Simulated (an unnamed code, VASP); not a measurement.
# In3SbTe2: VASP beside the unnamed code

```
In Sb Te
1.0
     4.47375    0.00000    0.00000
     0.00000    6.25204    0.00000
    -2.23687   -3.12602    6.51279
In Sb Te
3 1 2
Direct
  0.00000 0.00000 0.00000
  0.66096 0.66096 0.32192
  0.33904 0.33904 0.67808
  0.00000 0.50000 0.00000
  0.67127 0.17127 0.34254
  0.32873 0.82873 0.65746
```

Alike in both runs: task single point; functional r2SCAN; k mesh 6 × 6 × 6; occupations gaussian, width 0.05 eV; no spin polarisation.

|  | VASP | unnamed code |
| --- | --- | --- |
| version | VASP 6.6.1 | unnamed code |
| potentials or method | VASP PAW PBE potentials, release 64 (In_d, Sb, Te) | scalar-relativistic, plane waves, PAW |
| plane-wave cutoff (eV) | 550 | 500 |
| valence electrons in the cell | 56 | 86 |

|  | VASP | unnamed code | unnamed code less VASP |
| --- | --- | --- | --- |
| gap on the k mesh at the Fermi level (eV) | none | none | - |
| pressure (GPa) | -1.5 | -1.5 | -0.02 |
| traceless stress, the component that is largest in VASP (GPa) | -0.55 | -0.55 | -0.005 |
| rms of the force components (eV/Å) | 0.043 | 0.042 | -0.0002 |

VASP's potentials were made for PBE, not for r2SCAN. Atom by atom the forces differ by 0.000 eV/Å (rms over components). A gap of «none» marks a metal or a gap that the smearing closes. The functional is the same, so the differences come from potentials, cutoffs and numerics. VASP's potentials hold 56 valence electrons a cell and the unnamed code's 86, so a difference there can come from the potentials and not from the codes.

Neither program's run includes spin-orbit coupling.

Cost of the runs:

- unnamed code: 44 s of wall time on 2 threads of an Arm Neoverse V2, started by `dft run input.yaml --threads 2 --pin off --max-ram 4096MiB --backend cpu --events-out ev --progress --plain --runs-dir out`.

Each time is that of a single run on a host shared with other jobs, which can slow it. A run may also have computed things that aren't shown. The unnamed code was a development build.
